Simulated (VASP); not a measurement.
# CaSe (P1) in VASP: single point with PBEsol

Aim: the single point of CaSe with PBEsol.

Everything below comes from runs of VASP 6.6.1. Logs are shortened: lines on timing, memory, paths and dates and some standing lists are left out, and cuts for length are marked.

### Step 1. The cell of the first run

The typed cell holds 2 atoms: a = 4.786 Å, b = 4.691 Å, c = 4.878 Å, α = 60.60°, β = 59.25°, γ = 61.78°.

### Step 2. Single point, PBEsol (atoms moved at random and the cell strained at random)

INCAR

```
PREC = Accurate
ENCUT = 520
EDIFF = 1E-6
ISMEAR = 0
SIGMA = 0.02
LREAL = F
LASPH = T
NELM = 100
ALGO = Normal
ISIF = 2
LWAVE = F
LCHARG = F
GGA = PS
NBANDS = 15
```

KPOINTS

```
Automatic mesh
0
Gamma
  6 6 6
```

POSCAR

```
CaSe
1.0
   -0.0265980000      3.4802790000      3.2858100000
    3.3628980000     -0.0117810000      3.2709930000
    3.3974820000      3.5000460000     -0.0463650000
Ca Se
1 1
Direct
   -0.0481151515     -0.0127000000      0.0569909091
    0.7981151515      0.7627000000      0.6930090909
```

Potentials or basis: VASP PAW PBE potentials, release 64 (Ca_sv, Se).

Command:

```
$ cat potpaw_PBE.64/Ca_sv/POTCAR potpaw_PBE.64/Se/POTCAR > POTCAR
$ mpirun -np 1 vasp_std > vasp.out
```

OUTCAR:

```text
PREC = Accurate
   ENCUT = 520
   EDIFF = 1E-6
   ISMEAR = 0
   LREAL = F
   LASPH = T
   NELM = 100
   ISIF = 2
   GGA = PS

 ion  position               nearest neighbor table
   1  0.952  0.987  0.057-   2 2.54   2 2.95
   2  0.798  0.763  0.693-   1 2.54   1 2.95

  LATTYP: Found a triclinic cell.
 ALAT       =     4.7778766007
 B/A-ratio  =     1.4205595971
 C/A-ratio  =     1.0017833131
 COS(alpha) =     0.0108894097
 COS(beta)  =     0.4797438431
 COS(gamma) =     0.7229150302

  Lattice vectors:

 A1 = (   3.4240800000,   0.0197670000,  -3.3321750000)
 A2 = (   6.7869780000,   0.0079860000,  -0.0611820000)
 A3 = (   0.0265980000,  -3.4802790000,  -3.2858100000)

Analysis of symmetry for initial positions (statically):
=====================================================================
 Subroutine PRICEL returns:
 Original cell was already a primitive cell.

 Routine SETGRP: Setting up the symmetry group for a
 triclinic supercell.

 Subroutine GETGRP returns: Found  1 space group operations
 (whereof  1 operations were pure point group operations)
 out of a pool of  2 trial point group operations.

The static configuration has the point symmetry C_1 .

Analysis of symmetry for dynamics (positions and initial velocities):
=====================================================================
 Subroutine PRICEL returns:
 Original cell was already a primitive cell.

 Routine SETGRP: Setting up the symmetry group for a
 triclinic supercell.

 Subroutine GETGRP returns: Found  1 space group operations
 (whereof  1 operations were pure point group operations)
 out of a pool of  2 trial point group operations.

The dynamic configuration has the point symmetry C_1 .

 Subroutine INISYM returns: Found  1 space group operations
 (whereof  1 operations are pure point group operations),
 and found     1 'primitive' translations

----------------------------------------------------------------------------------------

                                     Primitive cell

  volume of cell :      78.3304

  direct lattice vectors                    reciprocal lattice vectors
    -0.026598000  3.480279000  3.285810000    -0.146151079  0.143865644  0.150775636
     3.362898000 -0.011781000  3.270993000     0.148880152 -0.142502017  0.152141083
     3.397482000  3.500046000 -0.046365000     0.145826794  0.142177733 -0.149412010

  length of vectors
     4.786397051  4.691334241  4.878048345     0.254540279  0.256162124  0.252594359

  position of ions in fractional coordinates (direct lattice)
     0.951884849  0.987300000  0.056990909
     0.798115151  0.762700000  0.693009091

  ion indices of the primitive-cell ions
   primitive index   ion index
                 1           1
                 2           2

----------------------------------------------------------------------------------------

 KPOINTS: Automatic mesh

Automatic generation of k-mesh.
 Grid dimensions read from file:
 generate k-points for:    6    6    6

 Generating k-lattice:

  Cartesian coordinates                     Fractional coordinates (reciprocal lattice)
    -0.024358513  0.023977607  0.025129273     0.166666667  0.000000000 -0.000000000
     0.024813359 -0.023750336  0.025356847     0.000000000  0.166666667  0.000000000
     0.024304466  0.023696289 -0.024902002     0.000000000  0.000000000  0.166666667

  Length of vectors
     0.042423380  0.042693687  0.042099060

  Shift w.r.t. Gamma in fractional coordinates (k-lattice)
     0.000000000  0.000000000  0.000000000

 Subroutine IBZKPT returns following result:
 ===========================================

 Found    112 irreducible k-points:

 Following reciprocal coordinates:
            Coordinates               Weight
  0.000000  0.000000  0.000000      1.000000
  0.166667  0.000000  0.000000      2.000000
  0.333333  0.000000  0.000000      2.000000
  0.500000  0.000000 -0.000000      1.000000
 -0.000000  0.166667 -0.000000      2.000000
  0.166667  0.166667  0.000000      2.000000
[... 16 lines left out ...]
  0.333333  0.000000  0.166667      2.000000
  0.500000  0.000000  0.166667      2.000000
 [... further k-points ...]
   k-points           NKPTS =    112   k-points in BZ     NKDIM =    112   number of bands    NBANDS=     15
   number of dos      NEDOS =    301   number of ions     NIONS =      2
   total plane-waves  NPLWV =  46656
   dimension x,y,z NGX =    36 NGY =   36 NGZ =   36
   dimension x,y,z NGXF=    72 NGYF=   72 NGZF=   72
   ions per type =               1   1
   NGX,Y,Z   is equivalent  to a cutoff of  12.50, 12.76, 12.27 a.u.
   NGXF,Y,Z  is equivalent  to a cutoff of  25.01, 25.51, 24.54 a.u.
 SYSTEM =  unknown system
   PREC   = accura    normal or accurate (medium, high low for compatibility)
   ISTART =      0    job   : 0-new  1-cont  2-samecut
   ICHARG =      2    charge: 1-file 2-atom 10-const
   ISPIN  =      1    spin polarized calculation?
   LNONCOLLINEAR =      F non collinear calculations
   LSORBIT =      F    spin-orbit coupling
   LASPH  =      T    aspherical Exc in radial PAW
   ENCUT  =  520.0 eV  38.22 Ry    6.18 a.u.   8.90  8.72  9.07*2*pi/ulx,y,z
   NELM   =    100;   NELMIN=  2; NELMDL= -5     # of ELM steps
   EDIFF  = 0.1E-05   stopping-criterion for ELM
   LREAL  =      F    real-space projection
   EDIFFG = 0.1E-04   stopping-criterion for IOM
   NSW    =      0    number of steps for IOM
   IBRION =     -1    ionic relax: 0-MD 1-quasi-New 2-CG
   NFREE  =      0    steps in history (QN), initial steepest desc. (CG)
   ISIF   =      2    stress and relaxation
   ISYM   =      2    0-nonsym 1-usesym 2-fastsym
   POTIM  = 0.5000    time-step for ionic-motion
   TEBEG  =    0.0;   TEEND  =   0.0 temperature during run
   PSTRESS=    0.0 pullay stress
   NELECT =      16.0000    total number of electrons
   NUPDOWN=      -1.0000    fix difference up-down
   EMIN   =  10.00;   EMAX   =-10.00  energy-range for DOS
   EFERMI =   0.00;   METHOD = LEGACY
   ISMEAR =     0;   SIGMA  =   0.02  broadening in eV -4-tet -1-fermi 0-gaus
   EFERMI_NEDOS =   21; number of points for ismear=-14 and -15
   IALGO  =     38    algorithm
   IMIX   =      4    mixing-type and parameters
     AMIX     =   0.40;   BMIX     =  1.00
     AMIX_MAG =   1.60;   BMIX_MAG =  1.00
  volume/ion in A,a.u.               =      39.17       264.30
  Fermi-wavevector in a.u.,A,eV,Ry     =   0.964135  1.821951 12.647387  0.929557
  Thomas-Fermi vector in A             =   2.093741
   LORBIT       =      0    0 simple, 1 ext, 2 COOP (PROOUT), +10 PAW based schemes
   GGA     = PS    functional components
   LHFCALC =     F    Hartree Fock is set to
   AEXX    =    0.0000 exact exchange contribution
   IVDW    =     0    specifies the selected vdW correction
   LEPSILON=     F    determine dielectric tensor
   LRPA    =     F    only Hartree local field effects (RPA)
 non-spin polarized calculation
 Gauss-broadening in eV      SIGMA  =   0.02
  energy-cutoff  :      520.00
  volume of cell :       78.33
 maximum number of plane-waves:      2125
   NGX = 17   NGY = 17   NGZ = 19

 number of electron      16.0000000 magnetization

 Free energy of the ion-electron system (eV)
  ---------------------------------------------------
  ext. energy  EPLUGINS =         0.00000000
  ---------------------------------------------------
  free energy    TOTEN  =        -8.92393363 eV

  energy without entropy =       -8.92393363  energy(sigma->0) =       -8.92393363

 E-fermi :  -0.3430     XC(G=0):  -7.3967

 val. band max:       -0.4336221908   @ k =   0.0000  -0.0000   0.5000
 cond. band min:       1.8664712624   @ k =   0.0000   0.0000   0.0000
 fundamental gap:      2.3000934533
 Fermi energy:        -0.3430352692

 k-point     1 :       0.0000    0.0000    0.0000
  band No.  band energies     occupation
      1     -40.0264      2.00000
      2     -21.1513      2.00000
      3     -21.1168      2.00000
      4     -21.1052      2.00000
      5     -11.0426      2.00000
      6      -1.0576      2.00000
      7      -0.8215      2.00000
      8      -0.5237      2.00000
      9       1.8665      0.00000
     10       4.1590      0.00000
     11       4.4883      0.00000
     12       5.1761      0.00000
     13       6.1495      0.00000
     14       6.3979      0.00000
     15       7.9016      0.00000

 k-point     2 :       0.1667    0.0000    0.0000
  band No.  band energies     occupation
      1     -40.0262      2.00000
      2     -21.1562      2.00000
      3     -21.1173      2.00000
      4     -21.1060      2.00000
      5     -11.0035      2.00000
      6      -1.1094      2.00000
      7      -0.9487      2.00000
      8      -0.8313      2.00000
      9       2.6357      0.00000
     10       4.1487      0.00000
     11       4.4768      0.00000
     12       5.1115      0.00000
     13       6.0581      0.00000
     14       6.3925      0.00000
     15       7.3608      0.00000

 k-point     3 :       0.3333    0.0000    0.0000
  band No.  band energies     occupation
      1     -40.0259      2.00000
      2     -21.1659      2.00000
      3     -21.1184      2.00000
      4     -21.1076      2.00000
      5     -10.9248      2.00000
      6      -1.5933      2.00000
      7      -1.0349      2.00000
      8      -0.8761      2.00000
      9       3.6418      0.00000
     10       4.2323      0.00000
     11       4.6119      0.00000
     12       5.0451      0.00000
     13       5.7973      0.00000
     14       6.1571      0.00000
     15       6.4716      0.00000
[... 343 lines left out ...]
 k-point    23 :       0.3333    0.0000    0.1667
  band No.  band energies     occupation
      1     -40.0258      2.00000
      2     -21.1606      2.00000
      3     -21.1230      2.00000
      4     -21.1121      2.00000
      5     -10.9039      2.00000
      6      -1.5353      2.00000
      7      -1.0658      2.00000
      8      -0.8291      2.00000
      9       3.3834      0.00000
     10       4.1929      0.00000
     11       4.7805      0.00000
     12       5.1144      0.00000
     13       5.4611      0.00000
     14       5.7336      0.00000
     15       6.6310      0.00000

 k-point    24 :       0.5000    0.0000    0.1667
  band No.  band energies     occupation
      1     -40.0255      2.00000
      2     -21.1680      2.00000
      3     -21.1240      2.00000
      4     -21.1129      2.00000
      5     -10.8480      2.00000
      6      -1.6948      2.00000
      7      -1.2233      2.00000
      8      -0.8398      2.00000
      9       3.5572      0.00000
     10       4.4699      0.00000
     11       4.7774      0.00000
     12       4.9777      0.00000
     13       5.4904      0.00000
     14       5.7059      0.00000
     15       6.7280      0.00000

 [... further k-points ...]

------------------------ aborting loop because EDIFF is reached ----------------------------------------

  FORCE on cell =-STRESS in cart. coord.  units (eV):
  Direction    XX          YY          ZZ          XY          YZ          ZX
  --------------------------------------------------------------------------------------
  -------------------------------------------------------------------------------------
  Total       -0.6768677     -0.2085191     -1.0109084      1.5799193     -1.1724229     -0.8085080
  in kB      -13.8447068     -4.2650671    -20.6772012     32.3157957    -23.9808322    -16.5372886
  external PRESSURE =     -12.9289917 kB  Pullay stress =       0.0000000 kB

 VOLUME and BASIS-vectors are now :
 -----------------------------------------------------------------------------
  energy-cutoff  :      520.00
  volume of cell :       78.33
      direct lattice vectors                 reciprocal lattice vectors
    -0.026598000  3.480279000  3.285810000    -0.146151079  0.143865644  0.150775636
     3.362898000 -0.011781000  3.270993000     0.148880152 -0.142502017  0.152141083
     3.397482000  3.500046000 -0.046365000     0.145826794  0.142177733 -0.149412010

 POSITION                                       TOTAL-FORCE (eV/Angst)
 -----------------------------------------------------------------------------------
      3.48850      3.50066      6.35452        -1.142131     -1.165420      1.236891
      4.89814      5.19424      5.08511         1.142131      1.165420     -1.236891
 -----------------------------------------------------------------------------------
    total drift:                                0.000015      0.000030      0.000009

  FREE ENERGIE OF THE ION-ELECTRON SYSTEM (eV)
  ---------------------------------------------------
  free  energy   TOTEN  =        -8.9239336272 eV

  energy  without entropy=       -8.9239336272  energy(sigma->0) =       -8.92393363
```

Wall time 2.5 min (1 thread of Intel Xeon Platinum 8375C at 2.90GHz (Ice Lake), shared host); peak memory 0.3 GiB.

Results:

```
Free energy            : -8.9239 eV
Pressure               : -1.3 GPa
Largest force          : 2.048 eV/Å
Band gap on the k mesh : 2.30 eV, indirect (least direct gap 2.39 eV)
```

Forces on the atoms (eV/Å):
```
Ca  -1.142 -1.165  1.237
Se   1.142  1.165 -1.237
```

Levels at points of the mesh, in eV from the valence-band top:
```csv
k point,band 5,band 6,band 7,band 8,band 9,band 10,band 11,band 12
"(0.00, 0.00, 0.00)",-10.61,-0.62,-0.39,-0.09,2.30,4.59,4.92,5.61
"(0.50, 0.00, 0.00)",-10.45,-1.36,-0.61,-0.46,4.30,4.89,5.15,5.23
"(0.00, 0.50, 0.00)",-10.41,-1.48,-0.48,-0.26,4.15,4.65,4.82,5.25
"(0.50, 0.50, 0.00)",-10.34,-1.42,-0.65,-0.31,3.10,4.50,5.18,5.47
"(0.00, 0.00, 0.50)",-10.33,-1.59,-0.17,0.00,3.57,4.64,4.91,4.98
"(0.50, 0.00, 0.50)",-10.30,-1.55,-0.49,-0.22,3.07,4.40,5.05,5.40
"(0.00, 0.50, 0.50)",-10.32,-1.49,-0.60,-0.27,3.11,4.42,5.21,5.47
"(0.50, 0.50, 0.50)",-10.37,-1.53,-0.43,-0.30,4.15,4.63,4.84,5.28
```

Caveat: the cell differs from its parent crystal (atoms moved at random and the cell strained at random); the PAW data sets were made with another functional, which shifts forces and pressure a little. A k mesh can miss the band edges.
